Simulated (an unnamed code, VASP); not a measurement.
Two plane-wave programs on Ti

Contents of INCAR:

```
SYSTEM = Ti
  ALGO = Normal
  EDIFF = 1E-6
  ENCUT = 520
  GGA = RP
  ISIF = 2
  ISMEAR = -1
  ISPIN = 2
  LASPH = .True.
  LCHARG = .False.
  LMAXMIX = 4
  LORBIT = 11
  LREAL = .False.
  LWAVE = .False.
  MAGMOM = 1 1
  NBANDS = 23
  NELM = 150
  PREC = Accurate
  SIGMA = 0.05
```

KPOINTS

```
k-points
0
Gamma
  20 20 11
  0 0 0
```

Contents of POSCAR:

```
Ti
1.0
    2.9675070039      0.0000000000      0.0000000000
   -1.4837535020      2.5699364513      0.0000000000
    0.0000000000      0.0000000000      4.6952516453
Ti
2
Direct
    0.3333333333      0.6666666667      0.2500000000
    0.6666666667      0.3333333333      0.7500000000
```

Input for the unnamed code:

```yaml
crystal:
  lattice:
    - [2.9675070039, 0.0, 0.0]
    - [-1.483753502, 2.5699364513, 0.0]
    - [0.0, 0.0, 4.6952516453]
  atoms:
    - { symbol: Ti, position: [0.3333333333, 0.6666666667, 0.25], spin: 1.0 }
    - { symbol: Ti, position: [0.6666666667, 0.3333333333, 0.75], spin: 1.0 }
hamiltonian:
  xc: rpbe
  pseudopotentials:
    kind: paw
    paw:
      Ti: "pseudopotentials/Ti.paw"
basis:
  ecutwfc: 420
  fft_grid_basis: typed
kpoints:
  mp_grid: { grid: [20, 20, 11], shift: [0, 0, 0] }
magnetization:
  spin_polarized: true
scf:
  occupations: { method: fermi_dirac, width: 0.05 }
```

Alike in both runs: task single point; functional RPBE; k mesh 20 × 20 × 11; occupations fermi-dirac, width 0.05 eV; collinear spin.

```csv
,VASP,unnamed code
version,VASP 6.6.1,unnamed code
potentials or method,"VASP PAW PBE potentials, release 64 (Ti_sv)","plane waves (420 eV) with PAW, scalar-relativistic"
plane-wave cutoff (eV),520,420
valence electrons in the cell,24,24
```

|  | VASP | unnamed code | unnamed code less VASP |
| --- | --- | --- | --- |
| net moment per atom (μB) | 0.00 | 0.00 | 0.000 |

VASP's potentials were made for PBE, not for RPBE. With one functional, cell and mesh, what is left measures potentials, basis and numerics. The unnamed code's warnings: seeded moment not kept.
